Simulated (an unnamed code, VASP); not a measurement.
# La2LuN3: VASP beside the unnamed code

Contents of INCAR:

```
SYSTEM = La2LuN3
PREC = Accurate
ENCUT = 600
EDIFF = 1E-6
ISMEAR = 0
SIGMA = 0.1
LREAL = .False.
LASPH = .True.
NELM = 60
ALGO = Normal
ISIF = 3
LWAVE = .False.
LCHARG = .False.
GGA = PE
IBRION = 2
NSW = 90
EDIFFG = -0.04
```

File KPOINTS:

```
Automatic mesh
0
Gamma
  4 4 6
  0 0 0
```

POSCAR

```
La2LuN3
1.0
    3.1956173600     -4.8730716000      0.0000000000
    3.1956173600      4.8730716000      0.0000000000
    0.0000000000      0.0000000000      3.1809073500
La Lu N
2 1 3
Direct
    0.2156325000      0.7843675000      0.0000000000
    0.7843675000      0.2156325000      0.0000000000
    0.5000000000      0.5000000000      0.0000000000
    0.0000000000      0.0000000000      0.0000000000
    0.5000000000      0.0000000000      0.5000000000
    0.0000000000      0.5000000000      0.5000000000
```

Input for the unnamed code:

```yaml
crystal:
  lattice:
    - [3.19561736, -4.8730716, 0.0]
    - [3.19561736, 4.8730716, 0.0]
    - [0.0, 0.0, 3.18090735]
  atoms:
    - { symbol: La, position: [0.2156325, 0.7843675, 0.0] }
    - { symbol: La, position: [0.7843675, 0.2156325, 0.0] }
    - { symbol: Lu, position: [0.5, 0.5, 0.0] }
    - { symbol: "N", position: [0.0, 0.0, 0.0] }
    - { symbol: "N", position: [0.5, 0.0, 0.5] }
    - { symbol: "N", position: [0.0, 0.5, 0.5] }
basis:
  ecutwfc: 420
kpoints:
  mp_grid: { grid: [4, 4, 6] }
hamiltonian:
  xc: pbe
scf:
  occupations: { method: gaussian, width: 0.1 }
  lower_state_search: "off"
output:
  forces: true
  stress: true
  eigenvalues: true
relax:
  adjacent_minimum: "off"
  f_tol: 0.04
  max_steps: 70
  cell: { stress_tol: 0.4 }
```

Change from the starting cell: species swapped into the NaH2Pd3 type (Cmmm, No. 65).

Alike in both runs: task relaxation of cell and atoms; functional PBE; k mesh 4 × 4 × 6; occupations gaussian, width 0.1 eV; no spin polarisation.

|  | VASP | unnamed code |
| --- | --- | --- |
| version | VASP 6.6.1 | unnamed code |
| potentials or method | VASP PAW PBE potentials, release 64 (La, Lu, N), cutoff 600 eV | scalar-relativistic, plane waves, PAW |
| valence electrons in the cell | 62 | 62 |

|  | VASP | unnamed code | unnamed code less VASP |
| --- | --- | --- | --- |
| gap on the k mesh at the Fermi level, each at its own relaxed structure (eV) | none | none | - |
| relaxed volume (Å³/atom) | 20.47 | 21.10 | +0.635 |
| relaxed length of the cell vector where the two differ most in proportion (Å) | 7.701 | 8.196 | +0.4949 |

A gap of «none» marks a metal or a gap that the smearing closes. One of these differences is far larger than is usual between the two programs; its cause wasn't traced.

Neither program's run includes spin-orbit coupling. Noted on VASP's run: the volume moved by over 15 %.

How long it took:

- unnamed code: 12 min of wall time on 1 thread of an Arm Neoverse N1, started by `dft run input.yaml --threads 1 --pin off --max-ram 2560MiB --backend cpu --events-out ev --progress --plain --runs-dir out`.

Each time is that of a single run on a shared host, so it is rough. The unnamed code's time covers its whole relaxation, of 25 steps. The unnamed code was a development build.
